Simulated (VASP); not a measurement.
A run of VASP 6.6.1 is set up as follows.

Contents of INCAR:

```
SYSTEM = TiO2
PREC = Accurate
ENCUT = 600
EDIFF = 1E-6
ISMEAR = 0
SIGMA = 0.1
LREAL = .False.
LASPH = .True.
NELM = 150
ALGO = Normal
ISIF = 3
LWAVE = .False.
LCHARG = .False.
LMAXMIX = 4
LDAU = .True.
LDAUTYPE = 2
LDAUL = 2 -1
LDAUU = 4 0
LDAUJ = 0 0
LDAUPRINT = 1
GGA = PE
IVDW = 12
IBRION = 2
NSW = 90
EDIFFG = -0.0325
```

KPOINTS

```
Automatic mesh
0
Gamma
  4 4 4
  0 0 0
```

Contents of POSCAR:

```
TiO2
1.0
    0.0000000000      4.2213900558      4.2213900558
    4.2213900558      0.0000000000      4.2213900558
    4.2213900558      4.2213900558      0.0000000000
Ti O
4 8
Direct
    0.6250000000      0.6250000000      0.6250000000
    0.1250000000      0.6250000000      0.6250000000
    0.6250000000      0.6250000000      0.1250000000
    0.6250000000      0.1250000000      0.6250000000
    0.3871104227      0.3871104227      0.3871104227
    0.4113312681      0.8628895773      0.8628895773
    0.3871104227      0.3871104227      0.8386687319
    0.8628895773      0.4113312681      0.8628895773
    0.8386687319      0.3871104227      0.3871104227
    0.8628895773      0.8628895773      0.8628895773
    0.3871104227      0.8386687319      0.3871104227
    0.8628895773      0.8628895773      0.4113312681
```

Potentials or basis: VASP PAW PBE potentials, release 64 (Ti_sv, O).

Launch:

```bash
$ cat potpaw_PBE.64/Ti_sv/POTCAR potpaw_PBE.64/O/POTCAR > POTCAR
$ mpirun -np 1 vasp_std > vasp.out
```

Predict the relaxed cell.

a = 5.986 Å, b = 5.986 Å, c = 5.986 Å, α = 60.00°, β = 60.00°, γ = 60.00°.

What does it give for the space group after relaxing (to 0.1 Å)?

Fd-3m (No. 227).

What does it give for the band gap on the k mesh?

2.33 eV (least direct gap 2.33 eV).

Final structure:
```
CELL_PARAMETERS angstrom
0.00000 4.23255 4.23255
4.23255 0.00000 4.23255
4.23255 4.23255 0.00000
ATOMIC_POSITIONS crystal
Ti 0.62500 0.62500 0.62500
Ti 0.12500 0.62500 0.62500
Ti 0.62500 0.62500 0.12500
Ti 0.62500 0.12500 0.62500
O 0.39026 0.39026 0.39026
O 0.42079 0.85974 0.85974
O 0.39026 0.39026 0.82921
O 0.85974 0.42079 0.85974
O 0.82921 0.39026 0.39026
O 0.85974 0.85974 0.85974
O 0.39026 0.82921 0.39026
O 0.85974 0.85974 0.42079
```

Caveat: the cell differs from its parent crystal (atoms taken out). A k mesh can miss the band edges.

A run of the PBE+D3(BJ)+U cell relaxation behind this (12 atoms in its input) took 5.9 min of wall time on one MPI rank of Intel Xeon Platinum 8488C (Sapphire Rapids). The host was shared with other jobs.
